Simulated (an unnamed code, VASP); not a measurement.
Eu in VASP and in the unnamed code

Contents of INCAR:

```
ALGO     = Normal         # electronic algorithm
EDIFF    = 1E-6           # SCF threshold, eV
ENCUT    = 520            # plane-wave cutoff, eV
GGA      = PS             # functional
ISIF     = 2              # what is computed and relaxed
ISMEAR   = -1             # smearing method
ISPIN    = 2              # spin polarisation
LASPH    = T              # aspherical terms in the spheres
LCHARG   = F              # write CHGCAR
LMAXMIX  = 6              # l up to which the mixer works
LORBIT   = 11             # projections on sites
LREAL    = F              # projectors in reciprocal space
LWAVE    = F              # write WAVECAR
MAGMOM   = 7              # initial moments
NBANDS   = 18             # bands
NELM     = 150            # most SCF steps
PREC     = Accurate       # precision mode
SIGMA    = 0.05           # smearing width, eV
```

The input KPOINTS:

```
k-points
0
Gamma
  8 8 8
```

The input POSCAR:

```
Eu
1.0
   -2.3423030000      2.2598760000      2.3128180000
    2.3088990000     -2.2839530000      2.3034910000
    2.3461390000      2.2877900000     -2.3368950000
Eu
1
Direct
   -0.0188590000     -0.0024510000     -0.0087430000
```

File input.yaml:

```yaml
crystal:
  lattice:
    - [-2.342303, 2.259876, 2.312818]
    - [2.308899, -2.283953, 2.303491]
    - [2.346139, 2.28779, -2.336895]
  atoms:
    - { symbol: Eu, position: [-0.018859, -0.002451, -0.008743], spin: 7.0 }
kpoints:
  mp_grid: { grid: [8, 8, 8] }
scf:
  occupations: { method: fermi_dirac, width: 0.05 }
hamiltonian:
  xc: pbesol
  pseudopotentials: { kind: all_electron, lapw: { basis_error: 0.001 } }
magnetization:
  spin_polarized: true
output:
  forces: true
  stress: true
  eigenvalues: true
  populations: true
```

Change from the starting cell: cell strained at random at fixed volume.

Alike in both runs: task single point; functional PBEsol; k mesh 8 × 8 × 8; occupations fermi-dirac, width 0.05 eV; collinear spin.

|  | VASP | unnamed code |
| --- | --- | --- |
| version | VASP 6.6.1 | unnamed code |
| potentials or method | VASP PAW PBE potentials, release 64 (Eu), cutoff 520 eV | all-electron LAPW, scalar-relativistic |

```csv
,VASP,unnamed code,unnamed code less VASP
gap on the k mesh at the Fermi level (eV),none,none,-
pressure (GPa),-2.6,-2.5,+0.12
"traceless stress, the component that is largest in VASP (GPa)",0.17,0.17,+0.001
net moment per atom (μB),7.37,7.37,-0.006
size of the moment on the site where the two differ most (μB),6.71,7.18,+0.473
```

VASP's potentials were made for PBE, not for PBEsol. Site moments also hang on the region over which each program counts them. A gap of «none» marks a metal or a gap that the smearing closes. The unnamed code ran all-electron here, and VASP with PAW potentials.

Spin-orbit coupling is off throughout. Noted on the unnamed code's run: the open f shell may have settled in a state that isn't the lowest.

Time and hardware:

- unnamed code: 16 s of wall time on 2 threads of an AMD EPYC 9R45 (Zen 5), started by `dft run input.yaml --threads 2 --pin off --max-ram 6144MiB --backend cpu --events-out ev --progress --plain --runs-dir out`.

Each time is that of a single run on a shared host, so it is rough. A time includes anything else that the run computed. The unnamed code was a development build. These times show the scale of the cost.
